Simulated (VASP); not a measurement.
# SiBiS (P4/mmm) in VASP: relaxation of cell and atoms with PBE

Aim: the relaxation of cell and atoms of SiBiS with PBE.

All numbers are computed with VASP 6.6.1; they aren't measurements. Logs are shortened: lines on timing, memory, paths and dates and some standing lists are left out, and cuts for length are marked.

## (1) The cell of the first run

It takes space group P4/mmm (No. 123, tetragonal). Conventional cell: a = 3.386 Å, b = 3.386 Å, c = 5.920 Å, α = 90.00°, β = 90.00°, γ = 90.00°. Within 3.2 Å of Si (site symmetry 4/mmm) lie 4 S at 2.39 Å and 2 Bi at 2.96 Å. Bi (site symmetry 4/mmm) has 2 Si at 2.96 Å and 4 Bi at 3.39 Å and 8 S at 3.81 Å within 3.9 Å. S (site symmetry 4/mmm) has 4 Si at 2.39 Å within 3.2 Å.

The cell was generated, and may not be a known phase.

## (2) Relaxation of cell and atoms, PBE

File INCAR:

```
SYSTEM = SiBiS
PREC     = Accurate       ! precision mode
ENCUT    = 600            ! plane-wave cutoff, eV
EDIFF    = 1E-6           ! SCF threshold, eV
ISMEAR   = 0              ! smearing method
SIGMA    = 0.1            ! smearing width, eV
LREAL    = .False.        ! projectors in reciprocal space
LASPH    = .True.         ! aspherical terms in the spheres
NELM     = 80             ! most SCF steps
ALGO     = Normal         ! electronic algorithm
ISIF     = 3              ! what is computed and relaxed
LWAVE    = .False.        ! write WAVECAR
LCHARG   = .False.        ! write CHGCAR
GGA      = PE             ! functional
IBRION   = 2              ! ionic algorithm
NSW      = 100            ! ionic steps
EDIFFG   = -0.01          ! ionic threshold
```

File KPOINTS:

```
Automatic mesh
0
Gamma
  14 14 8
  0 0 0
```

File POSCAR:

```
SiBiS
1.0
    3.3859234669      0.0000000000      0.0000000000
    0.0000000000      3.3859234669      0.0000000000
    0.0000000000      0.0000000000      5.9196150868
Si Bi S
1 1 1
Direct
    0.0000000000      0.0000000000      0.0000000000
    0.0000000000      0.0000000000      0.5000000000
    0.5000000000      0.5000000000      0.0000000000
```

Potentials or basis: VASP PAW PBE potentials, release 64 (Si, Bi_d, S).

Command:

```sh
$ cat potpaw_PBE.64/Si/POTCAR potpaw_PBE.64/Bi_d/POTCAR potpaw_PBE.64/S/POTCAR > POTCAR
$ mpirun -np 1 vasp_std > vasp.out
```

OUTCAR:

```text
SYSTEM = SiBiS
   PREC = Accurate
   ENCUT = 600
   EDIFF = 1E-6
   ISMEAR = 0
   LREAL = .False.
   LASPH = .True.
   NELM = 80
   ISIF = 3
   GGA = PE
   IBRION = 2
   NSW = 100
   EDIFFG = -0.01

 ion  position               nearest neighbor table
   1  0.000  0.000  0.000-   3 2.39   3 2.39   3 2.39   3 2.39   2 2.96   2 2.96
   2  0.000  0.000  0.500-   1 2.96   1 2.96
   3  0.500  0.500  0.000-   1 2.39   1 2.39   1 2.39   1 2.39

  LATTYP: Found a simple tetragonal cell.
 ALAT       =     3.3859234669
 C/A-ratio  =     1.7483015032

  Lattice vectors:

 A1 = (   3.3859234669,   0.0000000000,   0.0000000000)
 A2 = (   0.0000000000,   3.3859234669,   0.0000000000)
 A3 = (   0.0000000000,   0.0000000000,   5.9196150868)

Analysis of symmetry for initial positions (statically):
=====================================================================
 Subroutine PRICEL returns:
 Original cell was already a primitive cell.

 Routine SETGRP: Setting up the symmetry group for a
 simple tetragonal supercell.

 Subroutine GETGRP returns: Found 16 space group operations
 (whereof 16 operations were pure point group operations)
 out of a pool of 16 trial point group operations.

The static configuration has the point symmetry D_4h.

Analysis of symmetry for dynamics (positions and initial velocities):
=====================================================================
 Subroutine PRICEL returns:
 Original cell was already a primitive cell.

 Routine SETGRP: Setting up the symmetry group for a
 simple tetragonal supercell.

 Subroutine GETGRP returns: Found 16 space group operations
 (whereof 16 operations were pure point group operations)
 out of a pool of 16 trial point group operations.

The dynamic configuration has the point symmetry D_4h.

 Subroutine INISYM returns: Found 16 space group operations
 (whereof 16 operations are pure point group operations),
 and found     1 'primitive' translations

----------------------------------------------------------------------------------------

                                     Primitive cell

  volume of cell :      67.8653

  direct lattice vectors                    reciprocal lattice vectors
     3.385923467  0.000000000  0.000000000     0.295340403  0.000000000  0.000000000
     0.000000000  3.385923467  0.000000000     0.000000000  0.295340403  0.000000000
     0.000000000  0.000000000  5.919615087     0.000000000  0.000000000  0.168929903

  length of vectors
     3.385923467  3.385923467  5.919615087     0.295340403  0.295340403  0.168929903

  position of ions in fractional coordinates (direct lattice)
     0.000000000  0.000000000  0.000000000
     0.000000000  0.000000000  0.500000000
     0.500000000  0.500000000  0.000000000

  ion indices of the primitive-cell ions
   primitive index   ion index
                 1           1
                 2           2
                 3           3

----------------------------------------------------------------------------------------

 KPOINTS: Automatic mesh

Automatic generation of k-mesh.
 Grid dimensions read from file:
 generate k-points for:   14   14    8

 Generating k-lattice:

  Cartesian coordinates                     Fractional coordinates (reciprocal lattice)
     0.021095743  0.000000000  0.000000000     0.071428571  0.000000000  0.000000000
     0.000000000  0.021095743  0.000000000     0.000000000  0.071428571  0.000000000
     0.000000000  0.000000000  0.021116238     0.000000000  0.000000000  0.125000000

  Length of vectors
     0.021095743  0.021095743  0.021116238

  Shift w.r.t. Gamma in fractional coordinates (k-lattice)
     0.000000000  0.000000000  0.000000000

 Subroutine IBZKPT returns following result:
 ===========================================

 Found    180 irreducible k-points:

 Following reciprocal coordinates:
            Coordinates               Weight
  0.000000  0.000000  0.000000      1.000000
  0.071429  0.000000  0.000000      4.000000
  0.142857  0.000000  0.000000      4.000000
  0.214286  0.000000  0.000000      4.000000
  0.285714  0.000000  0.000000      4.000000
  0.357143  0.000000  0.000000      4.000000
[... 16 lines left out ...]
  0.285714  0.214286  0.000000      8.000000
  0.357143  0.214286  0.000000      8.000000
 [... further k-points ...]
   k-points           NKPTS =    180   k-points in BZ     NKDIM =    180   number of bands    NBANDS=     16
   number of dos      NEDOS =    301   number of ions     NIONS =      3
   total plane-waves  NPLWV =  37632
   dimension x,y,z NGX =    28 NGY =   28 NGZ =   48
   dimension x,y,z NGXF=    56 NGYF=   56 NGZF=   96
   ions per type =               1   1   1
   NGX,Y,Z   is equivalent  to a cutoff of  13.75, 13.75, 13.48 a.u.
   NGXF,Y,Z  is equivalent  to a cutoff of  27.50, 27.50, 26.96 a.u.
 SYSTEM =  SiBiS
   PREC   = accura    normal or accurate (medium, high low for compatibility)
   ISTART =      0    job   : 0-new  1-cont  2-samecut
   ICHARG =      2    charge: 1-file 2-atom 10-const
   ISPIN  =      1    spin polarized calculation?
   LNONCOLLINEAR =      F non collinear calculations
   LSORBIT =      F    spin-orbit coupling
   LASPH  =      T    aspherical Exc in radial PAW
   ENCUT  =  600.0 eV  44.10 Ry    6.64 a.u.   6.76  6.76 11.82*2*pi/ulx,y,z
   NELM   =     80;   NELMIN=  2; NELMDL= -5     # of ELM steps
   EDIFF  = 0.1E-05   stopping-criterion for ELM
   LREAL  =      F    real-space projection
   EDIFFG = -.1E-01   stopping-criterion for IOM
   NSW    =    100    number of steps for IOM
   IBRION =      2    ionic relax: 0-MD 1-quasi-New 2-CG
   NFREE  =      1    steps in history (QN), initial steepest desc. (CG)
   ISIF   =      3    stress and relaxation
   ISYM   =      2    0-nonsym 1-usesym 2-fastsym
   POTIM  = 0.5000    time-step for ionic-motion
   TEBEG  =    0.0;   TEEND  =   0.0 temperature during run
   PSTRESS=    0.0 pullay stress
   NELECT =      25.0000    total number of electrons
   NUPDOWN=      -1.0000    fix difference up-down
   EMIN   =  10.00;   EMAX   =-10.00  energy-range for DOS
   EFERMI =   0.00;   METHOD = LEGACY
   ISMEAR =     0;   SIGMA  =   0.10  broadening in eV -4-tet -1-fermi 0-gaus
   EFERMI_NEDOS =   21; number of points for ismear=-14 and -15
   IALGO  =     38    algorithm
   IMIX   =      4    mixing-type and parameters
     AMIX     =   0.40;   BMIX     =  1.00
     AMIX_MAG =   1.60;   BMIX_MAG =  1.00
  volume/ion in A,a.u.               =      22.62       152.66
  Fermi-wavevector in a.u.,A,eV,Ry     =   1.173561  2.217708 18.738554  1.377245
  Thomas-Fermi vector in A             =   2.309972
   LORBIT       =      0    0 simple, 1 ext, 2 COOP (PROOUT), +10 PAW based schemes
   GGA     = PE    functional components
   LHFCALC =     F    Hartree Fock is set to
   AEXX    =    0.0000 exact exchange contribution
   IVDW    =     0    specifies the selected vdW correction
   LEPSILON=     F    determine dielectric tensor
   LRPA    =     F    only Hartree local field effects (RPA)
 conjugate gradient relaxation of ions
 non-spin polarized calculation
 Gauss-broadening in eV      SIGMA  =   0.10
  energy-cutoff  :      600.00
  volume of cell :       67.87
 maximum number of plane-waves:      2296
 NGX is ok and might be reduce to    28

--------------------------------------- Ionic step        1  -------------------------------------------

 number of electron      24.9999999 magnetization

 Free energy of the ion-electron system (eV)
  ---------------------------------------------------
  ext. energy  EPLUGINS =         0.00000000
  ---------------------------------------------------
  free energy    TOTEN  =       -13.17900809 eV

  energy without entropy =      -13.16841065  energy(sigma->0) =      -13.17370937

------------------------ aborting loop because EDIFF is reached ----------------------------------------

  FORCE on cell =-STRESS in cart. coord.  units (eV):
  Direction    XX          YY          ZZ          XY          YZ          ZX
  --------------------------------------------------------------------------------------
  -------------------------------------------------------------------------------------
  Total        0.1710759      0.1710759     -0.2251104      0.0000000     -0.0000000      0.0000000
  in kB        4.0387939      4.0387939     -5.3144511      0.0000000     -0.0000000      0.0000000
  external PRESSURE =       0.9210456 kB  Pullay stress =       0.0000000 kB
[... 96 lines left out ...]
  energy  without entropy=      -13.1691905467  energy(sigma->0) =      -13.17463802

--------------------------------------- Ionic step        4  -------------------------------------------

 number of electron      24.9999997 magnetization

 Free energy of the ion-electron system (eV)
  ---------------------------------------------------
  ext. energy  EPLUGINS =         0.00000000
  ---------------------------------------------------
  free energy    TOTEN  =       -13.18016993 eV

  energy without entropy =      -13.16931008  energy(sigma->0) =      -13.17474001

 E-fermi :   7.1036     XC(G=0): -10.1009

 val. band max:        7.0986192804   @ k =   0.2143   0.2143   0.5000
 cond. band min:       7.1044426054   @ k =   0.3571   0.2857   0.1250
 fundamental gap:      0.0058233249
 Fermi energy:         7.1036003204

 k-point     1 :       0.0000    0.0000    0.0000
  band No.  band energies     occupation
      1     -15.6793      2.00000
      2     -15.5845      2.00000
      3     -15.4896      2.00000
      4     -15.4896      2.00000
      5     -15.4735      2.00000
      6      -8.4623      2.00000
[... 8 lines left out ...]
     15      10.6309      0.00000
     16      12.5903      0.00000
[... 420 lines left out ...]
  band No.  band energies     occupation
      1     -15.5490      2.00000
      2     -15.5407      2.00000
      3     -15.5366      2.00000
      4     -15.5088      2.00000
      5     -15.4814      2.00000
      6      -6.9781      2.00000
[... 8 lines left out ...]
     15      10.8197      0.00000
     16      11.8433      0.00000

 [... further k-points ...]

------------------------ aborting loop because EDIFF is reached ----------------------------------------

  FORCE on cell =-STRESS in cart. coord.  units (eV):
  Direction    XX          YY          ZZ          XY          YZ          ZX
  --------------------------------------------------------------------------------------
  -------------------------------------------------------------------------------------
  Total        0.0030880      0.0030880      0.0076764      0.0000000      0.0000000      0.0000000
  in kB        0.0729272      0.0729272      0.1812909      0.0000000      0.0000000      0.0000000
  external PRESSURE =       0.1090484 kB  Pullay stress =       0.0000000 kB
[... 18 lines left out ...]
  FREE ENERGIE OF THE ION-ELECTRON SYSTEM (eV)
  ---------------------------------------------------
  free  energy   TOTEN  =       -13.1801699303 eV

  energy  without entropy=      -13.1693100810  energy(sigma->0) =      -13.17474001

 reached required accuracy - stopping structural energy minimisation
```

It took 3 min on 1 thread of Intel Xeon 6975P-C (Granite Rapids), shared host; peak memory 0.4 GiB.

Results:

| Item | Value |
| --- | --- |
| Free energy | -13.1802 eV |
| Relaxed volume | 22.61 Å³/atom |
| Relaxed cell | a = 3.396 Å, b = 3.396 Å, c = 5.883 Å, α = 90.00°, β = 90.00°, γ = 90.00° |
| Space group after relaxing (to 0.1 Å) | P4/mmm (No. 123) |
| Energy gained by relaxing | 0.4 meV/atom |
| Ionic steps | 4 |
| Pressure after relaxing | 0.0 GPa |
| Band gap on the k mesh | zero (an odd number of electrons rules out a gap without spin polarisation) |

Step by step:
```csv
step,energy change (eV),largest force (eV/Å),pressure (GPa),volume (Å³)
1,0.0000,0.0000,0.09,67.87
2,-0.0010,0.0000,-0.09,67.99
3,-0.0011,0.0000,-0.13,68.02
4,-0.0012,0.0000,0.01,67.84
```

Final structure:
```cif
data_structure
_symmetry_space_group_name_H-M 'P 1'
_symmetry_Int_Tables_number 1
_cell_length_a 3.3957
_cell_length_b 3.3957
_cell_length_c 5.8835
_cell_angle_alpha 90.000
_cell_angle_beta 90.000
_cell_angle_gamma 90.000
_cell_volume 67.84
loop_
_atom_site_label
_atom_site_type_symbol
_atom_site_fract_x
_atom_site_fract_y
_atom_site_fract_z
_atom_site_occupancy
Si1 Si 0.00000 0.00000 0.00000 1
Bi1 Bi 0.00000 0.00000 0.50000 1
S1 S 0.50000 0.50000 0.00000 1
```

Caveat: spin-orbit coupling is left out, which moves the levels of the heavy elements; an odd number of electrons without spin polarisation forces a metal; a magnetic or distorted state may lie lower.
